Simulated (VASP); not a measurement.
TiPd:

```xyz
2
Lattice="3.1800 0.0000 0.0000 0.0000 3.1800 0.0000 0.0000 0.0000 3.1800" Properties=species:S:1:pos:R:3 pbc="T T T"
Ti    1.5900    1.5900    1.5900
Pd    0.0000    0.0000    0.0000
```

| Quantity | Value |
| --- | --- |
| Program | VASP 6.6.1 |
| Task | relaxation of cell and atoms |
| Functional | PBEsol |
| Potentials or basis | VASP PAW PBE potentials, release 64 (Ti_sv, Pd) |
| Cutoff | 500 eV |
| k mesh | 9 × 9 × 9 |
| Occupations | fermi-dirac, width 0.1 eV |
| Spin | no spin polarisation |

At the start: pressure -6.9 GPa; volume 16.08 Å³/atom.

Question: How do energy, volume and symmetry change on relaxing?

Answer: Over 3 steps the energy falls by 15.8 meV/atom and the volume is 15.38 Å³/atom (-4.3 %); space group Pm-3m (No. 221, to 0.1 Å) before and after.

Step by step:
| step | energy change (eV) | largest force (eV/Å) | pressure (GPa) | volume (Å³) |
| --- | --- | --- | --- | --- |
| 1 | 0.0000 | 0.0000 | -6.86 | 32.16 |
| 2 | 0.0222 | 0.0000 | 10.81 | 29.06 |
| 3 | -0.0316 | 0.0000 | -0.09 | 30.76 |

Final structure:
```xyz
2
Lattice="3.1332 0.0000 0.0000 0.0000 3.1332 0.0000 0.0000 0.0000 3.1332" Properties=species:S:1:pos:R:3 pbc="T T T"
Ti    1.5666    1.5666    1.5666
Pd    0.0000    0.0000    0.0000
```

Caveat: the PAW data sets were made with another functional, which shifts forces and pressure a little.

Run time: the PBEsol cell relaxation behind this (2 atoms in its input) took 56 s of wall time on one MPI rank of Intel Xeon 8259CL. Launch command: `mpirun -np 1 vasp_std > vasp.out`. The host was shared, so the time is rough.
